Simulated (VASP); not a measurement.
## NaSnI3: single point with r2SCAN

Crystal: NaSnI3.

```
Na Sn I
1.0
     6.13952    0.00000    0.00000
     0.00000    6.13952    0.00000
     0.00000    0.00000    6.21596
Na Sn I
1 1 3
Direct
  0.00000 0.00000 0.00000
  0.50000 0.50000 0.50000
  0.50000 0.50000 0.00000
  0.50000 0.00000 0.50000
  0.00000 0.50000 0.50000
```

This cell differs from its parent crystal: epitaxial xy strain -1.0%.

- Program: VASP 6.6.1
- Task: single point
- Functional: r2SCAN
- Potentials or basis: VASP PAW PBE potentials, release 64 (Na_pv, Sn_d, I)
- Cutoff: 520 eV
- k mesh: 4 × 4 × 4
- Occupations: gaussian, width 0.01 eV
- Spin: no spin polarisation

```json
{
 "Pressure": "0.3 GPa",
 "Band gap on the k mesh": "0.26 eV"
}
```

Stress tensor (GPa, compression positive):
```
 0.47  0.00  0.00
 0.00  0.47  0.00
 0.00  0.00 -0.01
```

Levels at points of the mesh, in eV from the valence-band top:
```csv
k point,band 19,band 20,band 21,band 22,band 23,band 24
"(0.00, 0.00, 0.00)",-2.69,-2.69,-2.68,1.00,4.12,4.12
"(0.50, 0.00, 0.00)",-2.72,-2.71,-1.81,0.97,2.52,2.96
"(0.50, 0.50, 0.00)",-2.99,-2.12,-0.84,0.75,0.75,2.36
"(0.00, 0.00, 0.50)",-2.70,-2.70,-1.92,0.93,2.48,2.99
"(0.50, 0.00, 0.50)",-2.99,-2.15,-0.93,0.71,0.78,2.39
"(0.50, 0.50, 0.50)",-2.14,-2.11,0.00,0.26,0.36,0.36
```

It took 11 min on 1 thread of Oxide Virtual Turin-like Processor (shared host), peak memory 0.4 GiB.

Caveat: the cell differs from its parent crystal (epitaxial xy strain -1.0%); semilocal functionals underestimate gaps, and a narrow one can read as zero; the PAW data sets were made with another functional, which shifts forces and pressure a little; spin-orbit coupling is left out, which moves the levels of the heavy elements. A k mesh can miss the band edges.
